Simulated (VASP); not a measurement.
# Si6S in VASP: single point with PBEsol

Aim: the single point of Si6S with PBEsol.

Program: VASP 6.6.1. These are calculated values, not measurements. Logs are shortened: lines on timing, memory, paths and dates and some standing lists are left out, and cuts for length are marked.

## (1) The cell of the first run

The cell holds a slab with vacuum, 7 atoms: a = 3.868 Å, b = 5.470 Å, c = 19.224 Å, α = 90.00°, β = 90.00°, γ = 90.00°.

## (2) Single point, PBEsol, collinear spin

File INCAR:

```
SYSTEM = Si6S
ALGO     = Normal         ! electronic algorithm
DIPOL    = 0.5 0.5 0.333
EDIFF    = 1E-6           ! SCF threshold, eV
ENCUT    = 400            ! plane-wave cutoff, eV
GGA      = PS             ! functional
GGA_COMPAT= .False.      
IDIPOL   = 3            
ISIF     = 2              ! what is computed and relaxed
ISMEAR   = 0              ! smearing method
ISPIN    = 2              ! spin polarisation
LASPH    = .True.         ! aspherical terms in the spheres
LCHARG   = .False.        ! write CHGCAR
LDIPOL   = .True.       
LORBIT   = 11             ! projections on sites
LREAL    = .False.        ! projectors in reciprocal space
LWAVE    = .False.        ! write WAVECAR
MAGMOM   = 0 0 0 0 0 0 2  ! initial moments
NBANDS   = 28             ! bands
NELM     = 200            ! most SCF steps
NELMDL   = -8           
PREC     = Accurate       ! precision mode
SIGMA    = 0.05           ! smearing width, eV
```

File KPOINTS:

```
k-points
0
Gamma
  7 5 1
  0 0 0
```

File POSCAR:

```
Si6S
1.0
    3.8675355695      0.0000000000      0.0000000000
    0.0000000000      5.4695212554      0.0000000000
    0.0000000000      0.0000000000     19.2238421361
Si S
6 1
Direct
    0.5000000000      0.0000000000      0.2080749505
    0.0000000000      0.2500000000      0.2080749505
    0.0000000000      0.5024402202      0.3062860998
    0.5000000000      0.7475597798      0.3062860998
    0.5000000000      0.0098635024      0.4017845174
    0.0000000000      0.2401364976      0.4017845174
    1.0000000000      0.0098635024      0.4972707393
```

Potentials or basis: VASP PAW PBE potentials, release 64 (Si, S).

Run with:

```console
> cat potpaw_PBE.64/Si/POTCAR potpaw_PBE.64/S/POTCAR > POTCAR
> mpirun -np 1 vasp_std > vasp.out
```

OUTCAR:

```text
SYSTEM = Si6S
   EDIFF = 1E-6
   ENCUT = 400
   GGA = PS
   ISIF = 2
   ISMEAR = 0
   ISPIN = 2
   LASPH = .True.
   LORBIT = 11
   LREAL = .False.
   NELM = 200
   NELMDL = -8
   PREC = Accurate

 ion  position               nearest neighbor table
   1  0.500  0.000  0.208-   4 2.34   2 2.37   2 2.37
   2  0.000  0.250  0.208-   3 2.34   1 2.37   1 2.37
   3  0.000  0.502  0.306-   6 2.33   2 2.34   4 2.35   4 2.35
   4  0.500  0.748  0.306-   5 2.33   1 2.34   3 2.35   3 2.35
   5  0.500  0.010  0.402-   6 2.31   6 2.31   4 2.33   7 2.67   7 2.67
   6  0.000  0.240  0.402-   7 2.23   5 2.31   5 2.31   3 2.33
   7  0.000  0.010  0.497-   6 2.23   5 2.67   5 2.67

  LATTYP: Found a simple orthorhombic cell.
 ALAT       =     3.8675355695
 B/A-ratio  =     1.4142135624
 C/A-ratio  =     4.9705663440

  Lattice vectors:

 A1 = (   3.8675355695,   0.0000000000,   0.0000000000)
 A2 = (   0.0000000000,   5.4695212554,   0.0000000000)
 A3 = (   0.0000000000,   0.0000000000,  19.2238421361)

Analysis of symmetry for initial positions (statically):
=====================================================================
 Subroutine PRICEL returns:
 Original cell was already a primitive cell.

 Routine SETGRP: Setting up the symmetry group for a
 simple orthorhombic supercell.

 Subroutine GETGRP returns: Found  2 space group operations
 (whereof  2 operations were pure point group operations)
 out of a pool of  8 trial point group operations.

The static configuration has the point symmetry C_1h.

Analysis of symmetry for dynamics (positions and initial velocities):
=====================================================================
 Subroutine PRICEL returns:
 Original cell was already a primitive cell.

 Routine SETGRP: Setting up the symmetry group for a
 simple orthorhombic supercell.

 Subroutine GETGRP returns: Found  2 space group operations
 (whereof  2 operations were pure point group operations)
 out of a pool of  8 trial point group operations.

The dynamic configuration has the point symmetry C_1h.

Analysis of structural, dynamic, and magnetic symmetry:
=====================================================================
 Subroutine PRICEL returns:
 Original cell was already a primitive cell.

 Routine SETGRP: Setting up the symmetry group for a
 simple orthorhombic supercell.

 Subroutine GETGRP returns: Found  2 space group operations
 (whereof  2 operations were pure point group operations)
 out of a pool of  8 trial point group operations.
[... 145 lines left out ...]
  ext. energy  EPLUGINS =         0.00000000
  ---------------------------------------------------
  free energy    TOTEN  =       -34.41359321 eV

  energy without entropy =      -34.40833027  energy(sigma->0) =      -34.41096174

 E-fermi :  -1.5057     XC(G=0):  -4.1239

 val. band max:       -1.5281753245   @ k =   0.1429   0.0000   0.0000
 cond. band min:      -1.5038684445   @ k =   0.0000   0.2000   0.0000
 fundamental gap:      0.0243068800
 Fermi energy:        -1.5056528649

 spin component 1

 k-point     1 :       0.0000    0.0000    0.0000
  band No.  band energies     occupation
      1     -15.0081      1.00000
      2     -12.5949      1.00000
      3     -10.6423      1.00000
      4      -9.4117      1.00000
      5      -8.6626      1.00000
      6      -6.3670      1.00000
[... 349 lines left out ...]
     26       4.7212      0.00000
     27       4.9158      0.00000
 Fermi energy:        -1.5056528649

 spin component 2

 k-point     1 :       0.0000    0.0000    0.0000
  band No.  band energies     occupation
      1     -14.9828      1.00000
      2     -12.5436      1.00000
      3     -10.5710      1.00000
      4      -9.3702      1.00000
      5      -8.5998      1.00000
      6      -6.2786      1.00000
[... 349 lines left out ...]
     26       4.7943      0.00000
     27       5.0035      0.00000
 [bands above 27 left out]

------------------------ aborting loop because EDIFF is reached ----------------------------------------

 vacuum level on the upper side and lower side of the slab       (xc-potential included)         0.236        -0.228

  FORCE on cell =-STRESS in cart. coord.  units (eV):
  Direction    XX          YY          ZZ          XY          YZ          ZX
  --------------------------------------------------------------------------------------
  -------------------------------------------------------------------------------------
  Total       -2.9539735     -0.5513144     -1.1097142      0.0000000     -0.3212123      0.0000000
  in kB      -11.6384020     -2.1721316     -4.3721788      0.0000000     -1.2655490      0.0000000
  external PRESSURE =      -6.0609041 kB  Pullay stress =       0.0000000 kB

 VOLUME and BASIS-vectors are now :
 -----------------------------------------------------------------------------
  energy-cutoff  :      400.00
  volume of cell :      406.65
      direct lattice vectors                 reciprocal lattice vectors
     3.867535570  0.000000000  0.000000000     0.258562586  0.000000000  0.000000000
     0.000000000  5.469521255  0.000000000     0.000000000  0.182831358  0.000000000
     0.000000000  0.000000000 19.223842136     0.000000000  0.000000000  0.052018738

 POSITION                                       TOTAL-FORCE (eV/Angst)
 -----------------------------------------------------------------------------------
      1.93377      0.00000      4.00000         0.000000      0.608930      0.212268
      0.00000      1.36738      4.00000         0.000000     -0.549211      0.053032
      0.00000      2.74811      5.88800         0.000000      0.395120     -0.159424
      1.93377      4.08879      5.88800         0.000000     -0.153818     -0.051814
      1.93377      0.05395      7.72384         0.000000     -0.244139      0.133369
      0.00000      1.31343      7.72384         0.000000     -0.244176      0.078684
      0.00000      0.05395      9.55945         0.000000      0.187294     -0.266116
 -----------------------------------------------------------------------------------
    total drift:                               -0.000000      0.000294     -0.000424

  FREE ENERGIE OF THE ION-ELECTRON SYSTEM (eV)
  ---------------------------------------------------
  free  energy   TOTEN  =       -34.4135932129 eV

  energy  without entropy=      -34.4083302743  energy(sigma->0) =      -34.41096174

 vacuum level on the upper side and lower side of the slab         3.941         3.444

 total charge

# of ion       s       p       d       tot
------------------------------------------
    1        0.802   0.825   0.000   1.627
    2        0.804   0.824   0.000   1.628
    3        0.785   0.883   0.000   1.668
    4        0.776   0.896   0.000   1.673
    5        0.796   0.811   0.000   1.607
    6        0.782   0.861   0.000   1.643
    7        1.374   2.231   0.000   3.604
--------------------------------------------------
tot          6.119   7.331   0.000  13.450

 magnetization (x)

# of ion       s       p       d       tot
------------------------------------------
    1        0.014   0.060   0.000   0.075
    2        0.010   0.036   0.000   0.046
    3        0.005   0.009   0.000   0.014
    4        0.003   0.008   0.000   0.011
    5        0.006   0.006   0.000   0.012
    6        0.004   0.005   0.000   0.009
    7        0.001   0.018   0.000   0.019
--------------------------------------------------
tot          0.043   0.143   0.000   0.185
```

Run time: 6.6 min. Hardware: 1 thread of Oxide Virtual Turin-like, shared host; peak memory 0.47 GiB.

What came out:

```
Free energy                                           : -34.4136 eV
Largest force                                         : 0.645 eV/Å
Net moment                                            : 0.50 μB per cell
Site moments                                          : Si +0.07, +0.05, +0.01 (each value once); S +0.02 μB
Valence electrons inside the program's atomic spheres : Si 1.63, 1.67, 1.61, 1.64 (each value once); S 3.60
```

Forces on the atoms (eV/Å):
```
Si   0.000  0.609  0.212
Si   0.000 -0.549  0.053
Si   0.000  0.395 -0.159
Si   0.000 -0.154 -0.052
Si   0.000 -0.244  0.133
Si   0.000 -0.244  0.079
S    0.000  0.187 -0.266
```

Levels at points of the mesh, in eV from the Fermi level:
Spin up:
```
           k point  band 13  band 14  band 15  band 16  band 17  band 18
(0.00, 0.00, 0.00)    -0.54    -0.25    -0.10     0.30     0.38     1.44
```
Spin down:
```
           k point  band 12  band 13  band 14  band 15  band 16  band 17  band 18  band 19
(0.00, 0.00, 0.00)    -1.39    -0.48    -0.18     0.05     0.41     0.46     1.48     2.21
```

Caveat: a moment this small can come from the mesh or the smearing; the PAW data sets were made with another functional, which shifts forces and pressure a little.
